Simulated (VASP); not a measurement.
CsTaS2:

```
Cs Ta S
1.0
     3.31400    0.00000    0.00000
    -1.65700    2.87001    0.00000
     0.00000    0.00000    7.99944
Cs Ta S
1 1 2
Direct
  0.33333 0.66667 0.50000
  0.00000 0.00000 0.00000
  0.66667 0.33333 0.80522
  0.66667 0.33333 0.19478
```

```yaml
Program: VASP 6.6.1
Task: relaxation of cell and atoms
Functional: PBE
Potentials_or_basis: VASP PAW PBE potentials, release 64 (Cs_sv, Ta_pv, S)
Cutoff: 500 eV
k_mesh: 6 × 6 × 2
Occupations: gaussian, width 0.1 eV
Spin: no spin polarisation
```

At the start: pressure 16.6 GPa; volume 19.02 Å³/atom.

Q: Where does the relaxation end?

A: Over 7 steps the energy falls by 178.9 meV/atom and the volume is 22.56 Å³/atom (+18.6 %); space group P-6m2 (No. 187, to 0.1 Å) before and after.

The path:
```tsv
step	energy change (eV)	largest force (eV/Å)	pressure (GPa)	volume (Å³)
1	0.0000	0.5720	16.65	76.08
2	-0.2429	1.7868	-8.87	99.96
3	-0.5743	1.3638	-1.01	88.34
4	-0.7003	0.3665	-0.04	89.33
5	-0.7033	0.1711	0.17	89.51
6	-0.7125	0.0689	0.09	89.87
7	-0.7154	0.0209	0.02	90.23
```

Final structure:
```
Cs Ta S
1.0
     3.54550    0.00000    0.00000
    -1.77275    3.07049    0.00000
     0.00000    0.00000    8.28849
Cs Ta S
1 1 2
Direct
  0.33333 0.66667 0.50000
  0.00000 0.00000 0.00000
  0.66667 0.33333 0.81905
  0.66667 0.33333 0.18095
```

Caveat: the volume moved by over 15 % at a fixed basis, so the end points are rough.

The PBE cell relaxation behind this (4 atoms in its input) took 1.7 min of wall time on one MPI rank of Intel Xeon (Emerald Rapids). Launch command: `mpirun -np 1 vasp_std > vasp.out`. The host was shared with other jobs.
